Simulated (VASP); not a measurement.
Runs of VASP 6.6.1 on AsRu. The structure is that of space group F-43m (No. 216), or close to it. The cells are those of the table. 

```tsv
level	cell	k mesh	cutoff (eV)	gap on the mesh (eV)	pressure (GPa)
r2SCAN	a = 3.814 Å, angles 60.0°, 2 atoms	10 × 10 × 10	550	none	3.0
PBE	a = 3.657 Å, angles 60.0°, 2 atoms	8 × 8 × 8	500	none	(c)
r2SCAN	a = 3.865 Å, angles 60.0°, 2 atoms	10 × 10 × 10	550	none	(b)
r2SCAN	a = 3.890 Å, angles 60.0°, 2 atoms	10 × 10 × 10	550	none	-4.9
r2SCAN	a = 3.871 Å, angles 60.0°, 2 atoms	10 × 10 × 10	550	none	-3.1
r2SCAN	a = 3.788 Å, angles 60.0°, 2 atoms	10 × 10 × 10	550	none	6.3
r2SCAN	a = 3.840 Å, angles 60.0°, 2 atoms	10 × 10 × 10	550	none	0.1
PBE	a = 3.797 Å, angles 60.0°, 2 atoms	8 × 8 × 8	500	none	(a)
```

Alike in all rows: task single point; potentials or basis VASP PAW PBE potentials, release 64 (Ru_pv, As); no spin polarisation; smearing gaussian 0.05 eV.

Question: Estimate the missing entries.

Answer: (a) 8.3; (b) -2.5; (c) 32.1.

Caveats: an odd number of electrons without spin polarisation forces a metal; a magnetic or distorted state may lie lower; the PAW data sets were made with another functional, which shifts forces and pressure a little (at least some runs); the cell stands under pressure (at least some runs); the cell stands under tension (at least some runs).

A k mesh can miss the band edges, and the runs leave out spin-orbit coupling on As, Ru.

A gap of «none» marks levels without a gap at the run's occupations.

Wall times with 2 atoms in the input: PBE single point (2 runs), 18 to 37 s each; r2SCAN single point (6 runs), 2.5 to 2.9 min each. They ran on one MPI rank of Intel Xeon (Emerald Rapids) or Intel Xeon 8481C. Launch command: `mpirun -np 1 vasp_std > vasp.out`. The times give a sense of scale, and aren't a controlled comparison. The hosts were shared, so the times are rough.
